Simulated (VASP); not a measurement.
Wanted: the native input for a VASP 6.6.1 run.

| Property | Result |
| --- | --- |
| Task | single point |
| Functional | PBE |
| Potentials or basis | VASP PAW PBE potentials, release 64 (Ca_sv, B) |
| Cutoff | 520 eV |
| k mesh | 8 × 8 × 8 |
| Occupations | gaussian, width 0.01 eV |
| Spin | no spin polarisation |
| Dipole correction | no |
| Further INCAR settings | ALGO = Normal; EDIFF = 1e-06; NBANDS = 23 |

The structure of CaB6 lies in POSCAR:

```
CaB6
1.0
    4.1475753444      0.0000000000      0.0000000000
    0.0000000000      4.1475753444      0.0000000000
    0.0000000000      0.0000000000      4.1475753444
Ca B
1 6
Direct
    0.0000000000      0.0000000000      0.0000000000
    0.2018245676      0.5000000000      0.5000000000
    0.5000000000      0.5000000000      0.7981754324
    0.5000000000      0.5000000000      0.2018245676
    0.5000000000      0.2018245676      0.5000000000
    0.5000000000      0.7981754324      0.5000000000
    0.7981754324      0.5000000000      0.5000000000
```

One way to write it, as run:

INCAR

```
SYSTEM = CaB6
ALGO = Normal
EDIFF = 1E-6
ENCUT = 520
GGA = PE
ISIF = 2
ISMEAR = 0
LASPH = .True.
LCHARG = .True.
LELF = .True.
LREAL = .False.
LVHAR = .True.
LWAVE = .False.
NBANDS = 23
NELM = 80
PREC = Accurate
SIGMA = 0.01
```

KPOINTS

```
k-points
0
Gamma
  8 8 8
  0 0 0
```

Potentials or basis: VASP PAW PBE potentials, release 64 (Ca_sv, B).

Launch:

```console
$ cat potpaw_PBE.64/Ca_sv/POTCAR potpaw_PBE.64/B/POTCAR > POTCAR
$ mpirun -np 1 vasp_std > vasp.out
```

Results of the run:

| Quantity | Value |
| --- | --- |
| Pressure | 0.1 GPa |
| Largest force | 0.025 eV/Å |
| Band gap on the k mesh | 0.07 eV (least direct gap 0.14 eV) |

It took 51 s on 1 thread of Intel(R) Xeon(R) Platinum 8259CL CPU @ 2.50GHz (Skylake/Cascade Lake), with other jobs on the host, peak memory 0.2 GiB.
